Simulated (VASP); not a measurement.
# Pt in VASP: further runs, part 2 of 2

VASP 6.6.1. Earlier steps stand in the parts before.

## 3. Single point, PBE (plane stretched by 0.95)

INCAR

```
SYSTEM = Pt
PREC = Accurate ; ENCUT = 400
EDIFF = 1E-6 ; ISMEAR = -1
SIGMA = 0.05 ; LREAL = .False.
LASPH = .True. ; NELM = 120
ALGO = Normal ; ISIF = 2
LWAVE = .False. ; LCHARG = .True.
LDIPOL = .True. ; IDIPOL = 3
DIPOL = 0.5 0.5 0.500 ; GGA = PE
LELF = .True. ; LVHAR = .True.
LVACPOTAV = .True. ; NBANDS = 11
GGA_COMPAT = .False. ; NELMDL = -8
```

KPOINTS

```
Automatic mesh
0
Gamma
  18 18 1
  0 0 0
```

POSCAR

```
Pt
1.0
    2.4764674790      0.0000000000      0.0000000000
   -1.2382337395      2.1446837484      0.0000000000
    0.0000000000      0.0000000000     16.0000000000
Pt
1
Direct
    0.0000000000      0.0000000000      0.5000000000
```

Potentials or basis: VASP PAW PBE potentials, release 64 (Pt).

The run is started by

```console
$ cat potpaw_PBE.64/Pt/POTCAR > POTCAR
$ mpirun -np 1 vasp_std > vasp.out
```

OUTCAR:

```text
SYSTEM = Pt
   PREC = Accurate
   ENCUT = 400
   EDIFF = 1E-6
   ISMEAR = -1
   LREAL = .False.
   LASPH = .True.
   NELM = 120
   ISIF = 2
   GGA = PE
   NELMDL = -8

 ion  position               nearest neighbor table
   1  0.000  0.000  0.500-

  LATTYP: Found a hexagonal cell.
 ALAT       =     2.4764674790
 C/A-ratio  =     6.4608157126

  Lattice vectors:

 A1 = (   2.4764674790,   0.0000000000,   0.0000000000)
 A2 = (  -1.2382337395,   2.1446837484,   0.0000000000)
 A3 = (   0.0000000000,   0.0000000000,  16.0000000000)

Analysis of symmetry for initial positions (statically):
=====================================================================
 Subroutine PRICEL returns:
 Original cell was already a primitive cell.

 Routine SETGRP: Setting up the symmetry group for a
 hexagonal supercell.

 Subroutine GETGRP returns: Found 24 space group operations
 (whereof 24 operations were pure point group operations)
 out of a pool of 24 trial point group operations.

The static configuration has the point symmetry D_6h.
[... 170 lines left out ...]
  band No.  band energies     occupation
      1     -12.3724      2.00000
      2      -7.1198      2.00000
      3      -7.1198      2.00000
      4      -6.2155      2.00000
      5      -2.7162      0.00007
      6      -2.7162      0.00007
      7      -2.0684      0.00000
      8       2.6604      0.00000
      9       3.3014      0.00000
     10       3.8376      0.00000
     11       5.7305      0.00000
[... 309 lines left out ...]
 k-point    24 :       0.3889    0.1111    0.0000
  band No.  band energies     occupation
      1     -10.5480      2.00000
      2      -7.9297      2.00000
      3      -4.3552      2.00000
      4      -4.1181      2.00000
      5      -3.6258      1.99927
      6       1.3812      0.00000
      7       6.0808      0.00000
      8       7.0656      0.00000
      9       9.1245      0.00000
     10       9.8772      0.00000
     11      10.3026      0.00000

 [... further k-points ...]

------------------------ aborting loop because EDIFF is reached ----------------------------------------

  FORCE on cell =-STRESS in cart. coord.  units (eV):
  Direction    XX          YY          ZZ          XY          YZ          ZX
  --------------------------------------------------------------------------------------
  -------------------------------------------------------------------------------------
  Total        5.5084513      5.5084513     -0.0112793      0.0000000      0.0000000      0.0000000
  in kB      103.8542384    103.8542383     -0.2126556      0.0000000      0.0000000      0.0000000
  external PRESSURE =      69.1652737 kB  Pullay stress =       0.0000000 kB

 VOLUME and BASIS-vectors are now :
 -----------------------------------------------------------------------------
  energy-cutoff  :      400.00
  volume of cell :       84.98
      direct lattice vectors                 reciprocal lattice vectors
     2.476467479  0.000000000  0.000000000     0.403800982  0.233134606  0.000000000
    -1.238233740  2.144683748  0.000000000     0.000000000  0.466269211  0.000000000
     0.000000000  0.000000000 16.000000000     0.000000000  0.000000000  0.062500000

 POSITION                                       TOTAL-FORCE (eV/Angst)
 -----------------------------------------------------------------------------------
      0.00000      0.00000      8.00000         0.000000      0.000000      0.000000
 -----------------------------------------------------------------------------------
    total drift:                                0.000000      0.000000      0.000000

  FREE ENERGIE OF THE ION-ELECTRON SYSTEM (eV)
  ---------------------------------------------------
  free  energy   TOTEN  =        -5.0062716617 eV

  energy  without entropy=       -4.9959040400  energy(sigma->0) =       -5.00108785

 vacuum level on the upper side and lower side of the slab         3.023         3.023
```

OSZICAR:

```text
N       E                     dE             d eps       ncg     rms          rms(c)
DAV:   1     0.501789921714E+02    0.50179E+02   -0.34309E+03   844   0.558E+02
DAV:   2    -0.359902658748E+01   -0.53778E+02   -0.47419E+02  1061   0.125E+02
DAV:   3    -0.545148603745E+01   -0.18525E+01   -0.18126E+01   987   0.257E+01
DAV:   4    -0.546556831226E+01   -0.14082E-01   -0.14079E-01   921   0.249E+00
DAV:   5    -0.546588595811E+01   -0.31765E-03   -0.31764E-03   974   0.388E-01
DAV:   6    -0.546589669234E+01   -0.10734E-04   -0.10734E-04   990   0.662E-02
DAV:   7    -0.546589707393E+01   -0.38159E-06   -0.38141E-06   957   0.116E-02
DAV:   8    -0.546589708826E+01   -0.14332E-07   -0.14668E-07   633   0.232E-03    0.129E+01
DAV:   9    -0.506748402162E+01    0.39841E+00   -0.13117E+00   835   0.735E+00    0.735E+00
DAV:  10    -0.501069717209E+01    0.56787E-01   -0.17785E-01   911   0.258E+00    0.208E+00
DAV:  11    -0.500675812743E+01    0.39390E-02   -0.11869E-02   860   0.767E-01    0.287E-01
DAV:  12    -0.500620457671E+01    0.55355E-03   -0.12863E-03   930   0.213E-01    0.543E-02
DAV:  13    -0.500622565868E+01   -0.21082E-04   -0.22083E-05   863   0.343E-02    0.177E-02
DAV:  14    -0.500625107315E+01   -0.25414E-04   -0.38667E-06   887   0.103E-02    0.623E-03
DAV:  15    -0.500626300718E+01   -0.11934E-04   -0.15138E-06   849   0.730E-03    0.154E-03
DAV:  16    -0.500627007705E+01   -0.70699E-05   -0.74501E-07   864   0.292E-03    0.592E-04
DAV:  17    -0.500627154524E+01   -0.14682E-05   -0.15526E-07   887   0.114E-03    0.564E-04
DAV:  18    -0.500627166166E+01   -0.11642E-06   -0.16232E-07   861   0.109E-03
   1 F= -.50062717E+01 E0= -.50010879E+01  d E =-.103676E-01
```

stdout:

```text
POSCAR found type information on POSCAR Pt
 POSCAR found :  1 types and       1 ions
 scaLAPACK will be used
 LDA part: xc-table for (Slater+PW92), standard interpolation
 POSCAR, INCAR and KPOINTS ok, starting setup
 FFT: planning ... GRIDC
 FFT: planning ... GRID_SOFT
 FFT: planning ... GRID
 WAVECAR not read
 entering main loop
 -----------------------------------------------------------------------------
|                                                                             |
|           W    W    AA    RRRRR   N    N  II  N    N   GGGG   !!!           |
|           W    W   A  A   R    R  NN   N  II  NN   N  G    G  !!!           |
|           W    W  A    A  R    R  N N  N  II  N N  N  G       !!!           |
|           W WW W  AAAAAA  RRRRR   N  N N  II  N  N N  G  GGG   !            |
|           WW  WW  A    A  R   R   N   NN  II  N   NN  G    G                |
|           W    W  A    A  R    R  N    N  II  N    N   GGGG   !!!           |
|                                                                             |
|     Did not find any points to average over, which means that no vacuum     |
|     field-free region was found. Please increase the size of  your cell     |
|     in the dimension of the dipole correction to obtain accurate            |
|     workfunction values.                                                    |
|                                                                             |
 -----------------------------------------------------------------------------
```

Wall time 13 s (1 thread of Intel Xeon 8481C, shared host); peak memory 0.17 GiB.

Results:

```
Free energy            : -5.0063 eV
Band gap on the k mesh : zero (bands 5 and 6 overlap by 2.35 eV)
```

Caveat: the cell differs from its parent crystal (plane stretched by 0.95); spin-orbit coupling is left out, which moves the levels of the heavy elements.

## 4. Single point, PBE (plane stretched by 0.95)

INCAR

```
PREC     = Accurate       # precision mode
ENCUT    = 400            # plane-wave cutoff, eV
EDIFF    = 1E-6           # SCF threshold, eV
ISMEAR   = -1             # smearing method
SIGMA    = 0.05           # smearing width, eV
LREAL    = F              # projectors in reciprocal space
LASPH    = T              # aspherical terms in the spheres
NELM     = 120            # most SCF steps
ALGO     = Normal         # electronic algorithm
ISIF     = 2              # what is computed and relaxed
LWAVE    = F              # write WAVECAR
LCHARG   = T              # write CHGCAR
LDIPOL   = T            
IDIPOL   = 3            
DIPOL    = 0.5 0.5 0.500
GGA      = PE             # functional
LELF     = T              # ELF
LVHAR    = T            
LVACPOTAV= T            
NBANDS   = 11             # bands
GGA_COMPAT= F            
NELMDL   = -8
```

KPOINTS

```
regular mesh
0
Gamma
  18 18 1
```

POSCAR is that of step 3.

Potentials or basis: VASP PAW PBE potentials, release 64 (Pt).

The run is started by

```console
$ cat potpaw_PBE.64/Pt/POTCAR > POTCAR
$ mpirun -np 1 vasp_std > vasp.out
```

OUTCAR:

```text
PREC = Accurate
   ENCUT = 400
   EDIFF = 1E-6
   ISMEAR = -1
   LREAL = F
   LASPH = T
   NELM = 120
   ISIF = 2
   GGA = PE
   NELMDL = -8

 ion  position               nearest neighbor table
   1  0.000  0.000  0.500-

  LATTYP: Found a hexagonal cell.
 ALAT       =     2.4764674790
 C/A-ratio  =     6.4608157126

  Lattice vectors:

 A1 = (   2.4764674790,   0.0000000000,   0.0000000000)
 A2 = (  -1.2382337395,   2.1446837484,   0.0000000000)
 A3 = (   0.0000000000,   0.0000000000,  16.0000000000)

Analysis of symmetry for initial positions (statically):
=====================================================================
 Subroutine PRICEL returns:
 Original cell was already a primitive cell.

 Routine SETGRP: Setting up the symmetry group for a
 hexagonal supercell.

 Subroutine GETGRP returns: Found 24 space group operations
 (whereof 24 operations were pure point group operations)
 out of a pool of 24 trial point group operations.

The static configuration has the point symmetry D_6h.

Analysis of symmetry for dynamics (positions and initial velocities):
=====================================================================
 Subroutine PRICEL returns:
 Original cell was already a primitive cell.

 Routine SETGRP: Setting up the symmetry group for a
 hexagonal supercell.

 Subroutine GETGRP returns: Found 24 space group operations
 (whereof 24 operations were pure point group operations)
 out of a pool of 24 trial point group operations.

The dynamic configuration has the point symmetry D_6h.

 Subroutine INISYM returns: Found 24 space group operations
 (whereof 24 operations are pure point group operations),
 and found     1 'primitive' translations

----------------------------------------------------------------------------------------

                                     Primitive cell

[... 115 lines left out ...]
   AEXX    =    0.0000 exact exchange contribution
   IVDW    =     0    specifies the selected vdW correction
   LEPSILON=     F    determine dielectric tensor
   LRPA    =     F    only Hartree local field effects (RPA)
 non-spin polarized calculation
  energy-cutoff  :      400.00
  volume of cell :       84.98
 maximum number of plane-waves:      1561
   NGX =  9   NGY =  9   NGZ = 53

 dipolmoment           0.000000      0.000000     -0.000000 electrons x Angstroem

 number of electron      10.0000005 magnetization

 dipolmoment           0.000000      0.000000      0.000000 electrons x Angstroem

 Free energy of the ion-electron system (eV)
  ---------------------------------------------------
  ext. energy  EPLUGINS =         0.00000000
  ---------------------------------------------------
  free energy    TOTEN  =        -5.00627166 eV

  energy without entropy =       -4.99590404  energy(sigma->0) =       -5.00108785

 E-fermi :  -3.2303     XC(G=0):  -3.2645

 val. band max:       -3.3224407213   @ k =   0.4444   0.1111   0.0000
 cond. band min:      -3.2048788715   @ k =   0.2222   0.0000   0.0000
 fundamental gap:      0.1175618498
 Fermi energy:        -3.2302518934

 k-point     1 :       0.0000    0.0000    0.0000
  band No.  band energies     occupation
      1     -12.3724      2.00000
      2      -7.1198      2.00000
      3      -7.1198      2.00000
      4      -6.2155      2.00000
      5      -2.7162      0.00007
      6      -2.7162      0.00007
      7      -2.0684      0.00000
      8       2.6604      0.00000
      9       3.3014      0.00000
     10       3.8376      0.00000
     11       5.7305      0.00000
[... 309 lines left out ...]
 k-point    24 :       0.3889    0.1111    0.0000
  band No.  band energies     occupation
      1     -10.5480      2.00000
      2      -7.9297      2.00000
      3      -4.3552      2.00000
      4      -4.1181      2.00000
      5      -3.6258      1.99927
      6       1.3812      0.00000
      7       6.0808      0.00000
      8       7.0656      0.00000
      9       9.1245      0.00000
     10       9.8772      0.00000
     11      10.3026      0.00000

 [... further k-points ...]

------------------------ aborting loop because EDIFF is reached ----------------------------------------

  FORCE on cell =-STRESS in cart. coord.  units (eV):
  Direction    XX          YY          ZZ          XY          YZ          ZX
  --------------------------------------------------------------------------------------
  -------------------------------------------------------------------------------------
  Total        5.5084513      5.5084513     -0.0112793      0.0000000      0.0000000      0.0000000
  in kB      103.8542384    103.8542383     -0.2126556      0.0000000      0.0000000      0.0000000
  external PRESSURE =      69.1652737 kB  Pullay stress =       0.0000000 kB

 VOLUME and BASIS-vectors are now :
 -----------------------------------------------------------------------------
  energy-cutoff  :      400.00
  volume of cell :       84.98
      direct lattice vectors                 reciprocal lattice vectors
     2.476467479  0.000000000  0.000000000     0.403800982  0.233134606  0.000000000
    -1.238233740  2.144683748  0.000000000     0.000000000  0.466269211  0.000000000
     0.000000000  0.000000000 16.000000000     0.000000000  0.000000000  0.062500000

 POSITION                                       TOTAL-FORCE (eV/Angst)
 -----------------------------------------------------------------------------------
      0.00000      0.00000      8.00000         0.000000      0.000000      0.000000
 -----------------------------------------------------------------------------------
    total drift:                                0.000000      0.000000      0.000000

  FREE ENERGIE OF THE ION-ELECTRON SYSTEM (eV)
  ---------------------------------------------------
  free  energy   TOTEN  =        -5.0062716617 eV

  energy  without entropy=       -4.9959040400  energy(sigma->0) =       -5.00108785

 vacuum level on the upper side and lower side of the slab         3.023         3.023
```

OSZICAR:

```text
N       E                     dE             d eps       ncg     rms          rms(c)
DAV:   1     0.501789921714E+02    0.50179E+02   -0.34309E+03   844   0.558E+02
DAV:   2    -0.359902658748E+01   -0.53778E+02   -0.47419E+02  1061   0.125E+02
DAV:   3    -0.545148603745E+01   -0.18525E+01   -0.18126E+01   987   0.257E+01
DAV:   4    -0.546556831226E+01   -0.14082E-01   -0.14079E-01   921   0.249E+00
DAV:   5    -0.546588595811E+01   -0.31765E-03   -0.31764E-03   974   0.388E-01
DAV:   6    -0.546589669234E+01   -0.10734E-04   -0.10734E-04   990   0.662E-02
DAV:   7    -0.546589707393E+01   -0.38159E-06   -0.38141E-06   957   0.116E-02
DAV:   8    -0.546589708826E+01   -0.14332E-07   -0.14668E-07   633   0.232E-03    0.129E+01
DAV:   9    -0.506748402162E+01    0.39841E+00   -0.13117E+00   835   0.735E+00    0.735E+00
DAV:  10    -0.501069717209E+01    0.56787E-01   -0.17785E-01   911   0.258E+00    0.208E+00
DAV:  11    -0.500675812743E+01    0.39390E-02   -0.11869E-02   860   0.767E-01    0.287E-01
DAV:  12    -0.500620457671E+01    0.55355E-03   -0.12863E-03   930   0.213E-01    0.543E-02
DAV:  13    -0.500622565868E+01   -0.21082E-04   -0.22083E-05   863   0.343E-02    0.177E-02
DAV:  14    -0.500625107315E+01   -0.25414E-04   -0.38667E-06   887   0.103E-02    0.623E-03
DAV:  15    -0.500626300718E+01   -0.11934E-04   -0.15138E-06   849   0.730E-03    0.154E-03
DAV:  16    -0.500627007705E+01   -0.70699E-05   -0.74501E-07   864   0.292E-03    0.592E-04
DAV:  17    -0.500627154524E+01   -0.14682E-05   -0.15526E-07   887   0.114E-03    0.564E-04
DAV:  18    -0.500627166166E+01   -0.11642E-06   -0.16232E-07   861   0.109E-03
   1 F= -.50062717E+01 E0= -.50010879E+01  d E =-.103676E-01
```

stdout:

```text
POSCAR found type information on POSCAR Pt
 POSCAR found :  1 types and       1 ions
 scaLAPACK will be used
 LDA part: xc-table for (Slater+PW92), standard interpolation
 POSCAR, INCAR and KPOINTS ok, starting setup
 FFT: planning ... GRIDC
 FFT: planning ... GRID_SOFT
 FFT: planning ... GRID
 WAVECAR not read
 entering main loop
 -----------------------------------------------------------------------------
|                                                                             |
|           W    W    AA    RRRRR   N    N  II  N    N   GGGG   !!!           |
|           W    W   A  A   R    R  NN   N  II  NN   N  G    G  !!!           |
|           W    W  A    A  R    R  N N  N  II  N N  N  G       !!!           |
|           W WW W  AAAAAA  RRRRR   N  N N  II  N  N N  G  GGG   !            |
|           WW  WW  A    A  R   R   N   NN  II  N   NN  G    G                |
|           W    W  A    A  R    R  N    N  II  N    N   GGGG   !!!           |
|                                                                             |
|     Did not find any points to average over, which means that no vacuum     |
|     field-free region was found. Please increase the size of  your cell     |
|     in the dimension of the dipole correction to obtain accurate            |
|     workfunction values.                                                    |
|                                                                             |
 -----------------------------------------------------------------------------
```

Wall time 19 s (1 thread of Intel Xeon 8481C, shared host); peak memory 0.17 GiB.

Results:

```
Free energy            : -5.0063 eV
Band gap on the k mesh : zero (bands 5 and 6 overlap by 2.35 eV)
```

Caveat: the cell differs from its parent crystal (plane stretched by 0.95); spin-orbit coupling is left out, which moves the levels of the heavy elements.

The gap in the log of VASP goes by the Fermi energy; the results here count the filled bands.